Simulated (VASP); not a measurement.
In2H5:

```xyz
7
Lattice="-2.3078 2.3078 3.9757 2.3078 -2.3078 3.9757 2.3078 2.3078 -3.9757" Properties=species:S:1:pos:R:3 pbc="T T T"
In    0.0000    0.0000    2.3211
In    0.0000    0.0000    5.6303
H     1.1539    1.1539   -1.9878
H    -1.1539    1.1539    1.9878
H     1.1539   -1.1539    1.9878
H     1.1539    1.1539    1.9878
H     0.0000    0.0000    3.9757
```

The cell was generated, and may not be a known phase.

```yaml
Program: VASP 6.6.1
Task: relaxation of cell and atoms
Functional: PBE
Potentials_or_basis: VASP PAW PBE potentials, release 64 (In_d, H)
Cutoff: 600 eV
k_mesh: 6 × 6 × 6
Occupations: gaussian, width 0.1 eV
Spin: no spin polarisation
```

At the start: pressure 33.7 GPa; volume 12.10 Å³/atom.

Problem. How do energy, volume and symmetry change on relaxing?

Solution. Over 8 steps the energy falls by 543.0 meV/atom and the volume is 18.75 Å³/atom (+55.0 %); space group I4/mmm (No. 139, to 0.1 Å) before and after.

The path:
```tsv
step	energy change (eV)	largest force (eV/Å)	pressure (GPa)	volume (Å³)
1	0.0000	0.7859	33.71	84.70
2	-3.6556	0.5315	3.75	119.72
3	-3.7691	0.4113	1.50	126.87
4	-3.6842	0.1689	-2.35	141.99
5	-3.7834	0.3333	-0.06	131.57
6	-3.7839	0.3521	0.20	130.50
7	-3.7996	0.0840	0.10	131.04
8	-3.8009	0.0162	0.04	131.26
```

Final structure:
```yaml
crystal:
  lattice:
    - [-2.72808, 2.72808, 4.40920]
    - [2.72808, -2.72808, 4.40920]
    - [2.72808, 2.72808, -4.40920]
  atoms:
    - { symbol: In, position: [0.28301, 0.28301, 0.00000] }
    - { symbol: In, position: [0.71699, 0.71699, 0.00000] }
    - { symbol: H, position: [0.00000, 0.00000, 0.50000] }
    - { symbol: H, position: [0.50000, 0.00000, 0.00000] }
    - { symbol: H, position: [0.00000, 0.50000, 0.00000] }
    - { symbol: H, position: [0.50000, 0.50000, 0.50000] }
    - { symbol: H, position: [0.50000, 0.50000, 0.00000] }
```

Caveat: the volume moved by over 15 % at a fixed basis, so the end points are rough; an odd number of electrons without spin polarisation forces a metal; a magnetic or distorted state may lie lower.

The PBE cell relaxation behind this (7 atoms in its input) took 4.4 min (wall time) on one MPI rank of Intel Xeon Platinum 8488C (Sapphire Rapids). Command: `mpirun -np 1 vasp_std > vasp.out`. The host was shared, so the time is rough.
